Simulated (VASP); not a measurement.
# In3Sb (Pm-3m) in VASP: single point with r2SCAN

Aim: the single point of In3Sb with r2SCAN.

All numbers are computed with VASP 6.6.1; they aren't measurements. Logs are shortened: lines on timing, memory, paths and dates and some standing lists are left out, and cuts for length are marked.

**1. The cell of the first run**

Symmetry: Pm-3m, No. 221, cubic system. The conventional cell has a = 4.837 Å, b = 4.837 Å, c = 4.837 Å, α = 90.00°, β = 90.00°, γ = 90.00°. In (site symmetry 4/mmm) has 8 In at 3.42 Å and 4 Sb at 3.42 Å within 4.5 Å. Within 4.5 Å of Sb (site symmetry m-3m) lie 12 In at 3.42 Å.

**2. Single point, r2SCAN**

Contents of POSCAR:

```
In3Sb
1.0
    4.8369620000      0.0000000000      0.0000000000
    0.0000000000      4.8369620000      0.0000000000
    0.0000000000      0.0000000000      4.8369620000
In Sb
3 1
Direct
    0.5000000000      0.5000000000      0.0000000000
    0.5000000000      0.0000000000      0.5000000000
    0.0000000000      0.5000000000      0.5000000000
    0.0000000000      0.0000000000      0.0000000000
```

Contents of INCAR.step1:

```
SYSTEM = In3Sb
  PREC = Accurate
  ENCUT = 550
  ISMEAR = 1
  SIGMA = 0.1
  LREAL = .False.
  LASPH = .True.
  NELM = 120
  NBANDS = 30
  GGA = PE
  ALGO = Normal
  EDIFF = 1E-5
  LWAVE = .True.
  LCHARG = .False.
  GGA_COMPAT = .False.
```

Contents of INCAR.step2:

```
SYSTEM = In3Sb
  PREC = Accurate
  ENCUT = 550
  EDIFF = 1E-6
  ISMEAR = 1
  SIGMA = 0.1
  LREAL = .False.
  LASPH = .True.
  NELM = 120
  ALGO = Normal
  ISIF = 2
  LWAVE = .False.
  LCHARG = .False.
  METAGGA = R2SCAN
  LMIXTAU = .True.
  NBANDS = 30
  ISTART = 1
  GGA_COMPAT = .False.
```

Contents of KPOINTS:

```
Automatic mesh
0
Gamma
  4 4 4
  0 0 0
```

Potentials or basis: VASP PAW PBE potentials, release 64 (In_d, Sb).

Command:

```bash
> cat potpaw_PBE.64/In_d/POTCAR potpaw_PBE.64/Sb/POTCAR > POTCAR
> cp INCAR.step1 INCAR
> mpirun -np 1 vasp_std > vasp.out
> cp INCAR.step2 INCAR
> mpirun -np 1 vasp_std > vasp.out
```

OUTCAR:

```text
SYSTEM = In3Sb
   PREC = Accurate
   ENCUT = 550
   EDIFF = 1E-6
   ISMEAR = 1
   LREAL = .False.
   LASPH = .True.
   NELM = 120
   ISIF = 2
   METAGGA = R2SCAN
   ISTART = 1

 ion  position               nearest neighbor table
   1  0.500  0.500  0.000-   2 3.42   3 3.42   4 3.42   2 3.42   3 3.42   2 3.42   4 3.42   2 3.42
                             3 3.42   4 3.42   3 3.42   4 3.42
   2  0.500  0.000  0.500-   1 3.42   3 3.42   4 3.42   1 3.42   4 3.42   1 3.42   3 3.42   1 3.42
                             3 3.42   4 3.42   4 3.42   3 3.42
   3  0.000  0.500  0.500-   1 3.42   2 3.42   4 3.42   1 3.42   4 3.42   2 3.42   4 3.42   4 3.42
                             1 3.42   2 3.42   1 3.42   2 3.42
   4  0.000  0.000  0.000-   1 3.42   2 3.42   3 3.42   2 3.42   3 3.42   1 3.42   3 3.42   3 3.42
                             1 3.42   2 3.42   2 3.42   1 3.42

  LATTYP: Found a simple cubic cell.
 ALAT       =     4.8369620000

  Lattice vectors:

 A1 = (   4.8369620000,   0.0000000000,   0.0000000000)
 A2 = (   0.0000000000,   4.8369620000,   0.0000000000)
 A3 = (   0.0000000000,   0.0000000000,   4.8369620000)

Analysis of symmetry for initial positions (statically):
=====================================================================
 Subroutine PRICEL returns:
 Original cell was already a primitive cell.

 Routine SETGRP: Setting up the symmetry group for a
 simple cubic supercell.

 Subroutine GETGRP returns: Found 48 space group operations
 (whereof 48 operations were pure point group operations)
 out of a pool of 48 trial point group operations.

The static configuration has the point symmetry O_h .

Analysis of symmetry for dynamics (positions and initial velocities):
=====================================================================
 Subroutine PRICEL returns:
 Original cell was already a primitive cell.

 Routine SETGRP: Setting up the symmetry group for a
 simple cubic supercell.

 Subroutine GETGRP returns: Found 48 space group operations
 (whereof 48 operations were pure point group operations)
 out of a pool of 48 trial point group operations.

The dynamic configuration has the point symmetry O_h .

 Subroutine INISYM returns: Found 48 space group operations
 (whereof 48 operations are pure point group operations),
 and found     1 'primitive' translations

----------------------------------------------------------------------------------------

                                     Primitive cell

  volume of cell :     113.1665

  direct lattice vectors                    reciprocal lattice vectors
     4.836962000  0.000000000  0.000000000     0.206741339  0.000000000  0.000000000
     0.000000000  4.836962000  0.000000000     0.000000000  0.206741339  0.000000000
     0.000000000  0.000000000  4.836962000     0.000000000  0.000000000  0.206741339

  length of vectors
     4.836962000  4.836962000  4.836962000     0.206741339  0.206741339  0.206741339

  position of ions in fractional coordinates (direct lattice)
     0.500000000  0.500000000  0.000000000
     0.500000000  0.000000000  0.500000000
     0.000000000  0.500000000  0.500000000
     0.000000000  0.000000000  0.000000000

  ion indices of the primitive-cell ions
   primitive index   ion index
                 1           1
                 2           2
                 3           3
                 4           4

----------------------------------------------------------------------------------------

 KPOINTS: Automatic mesh

Automatic generation of k-mesh.
 Grid dimensions read from file:
 generate k-points for:    4    4    4

 Generating k-lattice:

  Cartesian coordinates                     Fractional coordinates (reciprocal lattice)
     0.051685335  0.000000000  0.000000000     0.250000000  0.000000000  0.000000000
     0.000000000  0.051685335  0.000000000     0.000000000  0.250000000  0.000000000
     0.000000000  0.000000000  0.051685335     0.000000000  0.000000000  0.250000000

  Length of vectors
     0.051685335  0.051685335  0.051685335

  Shift w.r.t. Gamma in fractional coordinates (k-lattice)
     0.000000000  0.000000000  0.000000000

 Subroutine IBZKPT returns following result:
 ===========================================

 Found     10 irreducible k-points:

 Following reciprocal coordinates:
            Coordinates               Weight
  0.000000  0.000000  0.000000      1.000000
  0.250000  0.000000  0.000000      6.000000
  0.500000  0.000000  0.000000      3.000000
  0.250000  0.250000  0.000000     12.000000
  0.500000  0.250000  0.000000     12.000000
  0.500000  0.500000  0.000000      3.000000
  0.250000  0.250000  0.250000      8.000000
  0.500000  0.250000  0.250000     12.000000
  0.500000  0.500000  0.250000      6.000000
  0.500000  0.500000  0.500000      1.000000
   k-points           NKPTS =     10   k-points in BZ     NKDIM =     10   number of bands    NBANDS=     30
   number of dos      NEDOS =    301   number of ions     NIONS =      4
   total plane-waves  NPLWV =  64000
   dimension x,y,z NGX =    40 NGY =   40 NGZ =   40
   dimension x,y,z NGXF=    80 NGYF=   80 NGZF=   80
   ions per type =               3   1
   NGX,Y,Z   is equivalent  to a cutoff of  13.75, 13.75, 13.75 a.u.
   NGXF,Y,Z  is equivalent  to a cutoff of  27.50, 27.50, 27.50 a.u.
 SYSTEM =  In3Sb
   PREC   = accura    normal or accurate (medium, high low for compatibility)
   ISTART =      1    job   : 0-new  1-cont  2-samecut
   ICHARG =      0    charge: 1-file 2-atom 10-const
   ISPIN  =      1    spin polarized calculation?
   LNONCOLLINEAR =      F non collinear calculations
   LSORBIT =      F    spin-orbit coupling
   LASPH  =      T    aspherical Exc in radial PAW
   ENCUT  =  550.0 eV  40.42 Ry    6.36 a.u.   9.25  9.25  9.25*2*pi/ulx,y,z
   NELM   =    120;   NELMIN=  2; NELMDL=  0     # of ELM steps
   EDIFF  = 0.1E-05   stopping-criterion for ELM
   LREAL  =      F    real-space projection
   EDIFFG = 0.1E-04   stopping-criterion for IOM
   NSW    =      0    number of steps for IOM
   IBRION =     -1    ionic relax: 0-MD 1-quasi-New 2-CG
   NFREE  =      0    steps in history (QN), initial steepest desc. (CG)
   ISIF   =      2    stress and relaxation
   ISYM   =      2    0-nonsym 1-usesym 2-fastsym
   POTIM  = 0.5000    time-step for ionic-motion
   TEBEG  =    0.0;   TEEND  =   0.0 temperature during run
   PSTRESS=    0.0 pullay stress
   NELECT =      44.0000    total number of electrons
   NUPDOWN=      -1.0000    fix difference up-down
   EMIN   =  10.00;   EMAX   =-10.00  energy-range for DOS
   EFERMI =   0.00;   METHOD = LEGACY
   ISMEAR =     1;   SIGMA  =   0.10  broadening in eV -4-tet -1-fermi 0-gaus
   EFERMI_NEDOS =   21; number of points for ismear=-14 and -15
   IALGO  =     38    algorithm
   IMIX   =      4    mixing-type and parameters
     AMIX     =   0.40;   BMIX     =  1.00
     AMIX_MAG =   1.60;   BMIX_MAG =  1.00
  volume/ion in A,a.u.               =      28.29       190.92
  Fermi-wavevector in a.u.,A,eV,Ry     =   1.194867  2.257972 19.425148  1.427708
  Thomas-Fermi vector in A             =   2.330847
   LORBIT       =      0    0 simple, 1 ext, 2 COOP (PROOUT), +10 PAW based schemes
   METAGGA = R2SCAN    functional components
   LHFCALC =     F    Hartree Fock is set to
   AEXX    =    0.0000 exact exchange contribution
   IVDW    =     0    specifies the selected vdW correction
   LEPSILON=     F    determine dielectric tensor
   LRPA    =     F    only Hartree local field effects (RPA)
 non-spin polarized calculation
 Methfessel and Paxton  Order N= 1 SIGMA  =   0.10
  energy-cutoff  :      550.00
  volume of cell :      113.17
 maximum number of plane-waves:      3362
 NGX is ok and might be reduce to    40

 number of electron      43.9999980 magnetization

 Free energy of the ion-electron system (eV)
  ---------------------------------------------------
  ext. energy  EPLUGINS =         0.00000000
  ---------------------------------------------------
  free energy    TOTEN  =       -93.12130769 eV

  energy without entropy =      -93.11496386  energy(sigma->0) =      -93.11919308

 E-fermi :   7.0870     XC(G=0): -10.6086

 val. band max:        7.0128716262   @ k =   0.5000   0.0000   0.0000
 cond. band min:       7.0912251936   @ k =   0.2500   0.2500   0.0000
 fundamental gap:      0.0783535674
 Fermi energy:         7.0869916562

 k-point     1 :       0.0000    0.0000    0.0000
  band No.  band energies     occupation
      1      -8.4374      2.00000
      2      -8.4359      2.00000
      3      -8.4359      2.00000
      4      -8.4359      2.00000
      5      -8.2969      2.00000
      6      -8.2969      2.00000
[... 22 lines left out ...]
     29      13.3518      0.00000
     30      13.7278      0.00000

 k-point     2 :       0.2500    0.0000    0.0000
  band No.  band energies     occupation
      1      -8.4271      2.00000
      2      -8.3936      2.00000
      3      -8.3824      2.00000
      4      -8.3824      2.00000
      5      -8.2911      2.00000
      6      -8.2630      2.00000
[... 22 lines left out ...]
     29      13.9859      0.00000
     30      14.0778      0.00000

 k-point     3 :       0.5000    0.0000    0.0000
  band No.  band energies     occupation
      1      -8.4176      2.00000
      2      -8.3310      2.00000
      3      -8.2769      2.00000
      4      -8.2705      2.00000
      5      -8.2705      2.00000
      6      -8.2269      2.00000
[... 22 lines left out ...]
     29      11.9795      0.00000
     30      12.7901      0.00000

 k-point     4 :       0.2500    0.2500    0.0000
  band No.  band energies     occupation
      1      -8.3900      2.00000
      2      -8.3788      2.00000
      3      -8.3584      2.00000
      4      -8.3360      2.00000
      5      -8.2759      2.00000
      6      -8.2408      2.00000
[... 154 lines left out ...]
     29      13.2292      0.00000
     30      13.3506      0.00000

 k-point     9 :       0.5000    0.5000    0.2500
  band No.  band energies     occupation
      1      -8.3517      2.00000
      2      -8.3315      2.00000
      3      -8.3315      2.00000
      4      -8.3246      2.00000
      5      -8.2902      2.00000
      6      -8.2902      2.00000
[... 22 lines left out ...]
     29      13.4219      0.00000
     30      14.5381      0.00000

 k-point    10 :       0.5000    0.5000    0.5000
  band No.  band energies     occupation
      1      -8.3945      2.00000
      2      -8.3480      2.00000
      3      -8.3480      2.00000
      4      -8.3480      2.00000
      5      -8.3085      2.00000
      6      -8.3085      2.00000
[... 22 lines left out ...]
     29      15.0937      0.00000
     30      15.1316      0.00000

------------------------ aborting loop because EDIFF is reached ----------------------------------------

  FORCE on cell =-STRESS in cart. coord.  units (eV):
  Direction    XX          YY          ZZ          XY          YZ          ZX
  --------------------------------------------------------------------------------------
  -------------------------------------------------------------------------------------
  Total       -1.2884737     -1.2884737     -1.2884737      0.0000000      0.0000000     -0.0000000
  in kB      -18.2418183    -18.2418183    -18.2418183      0.0000000      0.0000000     -0.0000000
  external PRESSURE =     -18.2418183 kB  Pullay stress =       0.0000000 kB

 VOLUME and BASIS-vectors are now :
 -----------------------------------------------------------------------------
  energy-cutoff  :      550.00
  volume of cell :      113.17
      direct lattice vectors                 reciprocal lattice vectors
     4.836962000  0.000000000  0.000000000     0.206741339  0.000000000  0.000000000
     0.000000000  4.836962000  0.000000000     0.000000000  0.206741339  0.000000000
     0.000000000  0.000000000  4.836962000     0.000000000  0.000000000  0.206741339

 POSITION                                       TOTAL-FORCE (eV/Angst)
 -----------------------------------------------------------------------------------
      2.41848      2.41848      0.00000         0.000000      0.000000      0.000000
      2.41848      0.00000      2.41848         0.000000      0.000000      0.000000
      0.00000      2.41848      2.41848         0.000000      0.000000      0.000000
      0.00000      0.00000      0.00000         0.000000      0.000000      0.000000
 -----------------------------------------------------------------------------------
    total drift:                               -0.000000     -0.000000     -0.000000

  FREE ENERGIE OF THE ION-ELECTRON SYSTEM (eV)
  ---------------------------------------------------
  free  energy   TOTEN  =       -93.1213076896 eV

  energy  without entropy=      -93.1149638579  energy(sigma->0) =      -93.11919308
```

Wall time 2.5 min (1 thread of Intel Xeon (Emerald Rapids), shared host); peak memory 0.27 GiB.

What came out:

```
Free energy            : -93.1213 eV
Pressure               : -1.8 GPa
Band gap on the k mesh : zero (bands 22 and 23 overlap by 3.65 eV)
```

Levels at points of the mesh, in eV from the Fermi level:
| k point | band 19 | band 20 | band 21 | band 22 | band 23 | band 24 | band 25 | band 26 |
| --- | --- | --- | --- | --- | --- | --- | --- | --- |
| (0.00, 0.00, 0.00) | -3.27 | -3.27 | -2.56 | -2.56 | 2.12 | 2.12 | 2.12 | 3.83 |
| (0.50, 0.00, 0.00) | -1.99 | -1.94 | -1.94 | -0.47 | -0.47 | -0.07 | 1.04 | 4.44 |
| (0.50, 0.50, 0.00) | -6.15 | -0.95 | -0.18 | 0.12 | 0.12 | 1.23 | 1.39 | 1.39 |
| (0.50, 0.50, 0.50) | -4.77 | -4.38 | -4.38 | -4.38 | -3.53 | 5.33 | 5.33 | 5.33 |

Caveat: the PAW data sets were made with another functional, which shifts forces and pressure a little; spin-orbit coupling is left out, which moves the levels of the heavy elements.

The gap in the log of VASP goes by the Fermi energy; the results here count the filled bands.